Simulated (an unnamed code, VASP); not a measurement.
**One calculation of P, two programs**

File INCAR:

```
PREC     = Accurate       # precision mode
ENCUT    = 520            # plane-wave cutoff, eV
EDIFF    = 1E-6           # SCF threshold, eV
ISMEAR   = 0              # smearing method
SIGMA    = 0.05           # smearing width, eV
LREAL    = False          # projectors in reciprocal space
LASPH    = True           # aspherical terms in the spheres
NELM     = 60             # most SCF steps
ALGO     = Normal         # electronic algorithm
ISIF     = 2              # what is computed and relaxed
LWAVE    = False          # write WAVECAR
LCHARG   = False          # write CHGCAR
GGA      = PS             # functional
NBANDS   = 18             # bands
```

Contents of KPOINTS:

```
Automatic mesh
0
Gamma
  8 1 6
```

File POSCAR:

```
P
1.0
    3.2843671017      0.0000000000      0.0000000000
    0.0000000000     34.8747470704      0.0000000000
    0.0000000000      0.0000000000      4.4369100789
P
4
Direct
    0.0516707244      0.9745537701      0.5826201292
    0.0000000000      0.0303123764      0.4173798708
    0.5000000000      0.0303123764      0.0826201292
    0.5000000000      0.9696876236      0.9173798708
```

Input for the unnamed code:

```yaml
crystal:
  lattice:
    - [3.2843671017, 0.0, 0.0]
    - [0.0, 34.8747470704, 0.0]
    - [0.0, 0.0, 4.4369100789]
  atoms:
    - { symbol: P, position: [0.0516707244, 0.9745537701, 0.5826201292] }
    - { symbol: P, position: [0.0, 0.0303123764, 0.4173798708] }
    - { symbol: P, position: [0.5, 0.0303123764, 0.0826201292] }
    - { symbol: P, position: [0.5, 0.9696876236, 0.9173798708] }
basis:
  ecutwfc: 420
kpoints:
  mp_grid: { grid: [8, 1, 6] }
hamiltonian:
  xc: pbesol
scf:
  occupations: { method: gaussian, width: 0.05 }
output:
  forces: true
  stress: true
  eigenvalues: true
```

Alike in both runs: task single point; functional PBEsol; k mesh 8 × 1 × 6; occupations gaussian, width 0.05 eV; no spin polarisation.

|  | VASP | unnamed code |
| --- | --- | --- |
| version | VASP 6.6.1 | unnamed code |
| potentials or method | VASP PAW PBE potentials, release 64 (P) | scalar-relativistic, plane waves, PAW |
| plane-wave cutoff (eV) | 520 | 420 |
| valence electrons in the cell | 20 | 20 |

```csv
,VASP,unnamed code,unnamed code less VASP
gap on the k mesh at the Fermi level (eV),0.96,0.94,-0.021
least direct gap on the mesh (eV),1.07,1.05,-0.019
rms of the force components (eV/Å),1.111,1.118,+0.0077
```

VASP's potentials were made for PBE, not for PBEsol. Atom by atom the forces differ by 0.015 eV/Å (rms over components).

Cost of the runs:

- unnamed code: 13 s of wall time on 1 thread of an Intel Xeon Platinum 8488C (Sapphire Rapids), started by `dft run input.yaml --threads 1 --pin off --max-ram 2560MiB --backend cpu --events-out ev --progress --plain --runs-dir out`.

Each run was timed once on a host shared with other jobs, which can slow it. A time includes anything else that the run computed. The unnamed code was a development build.
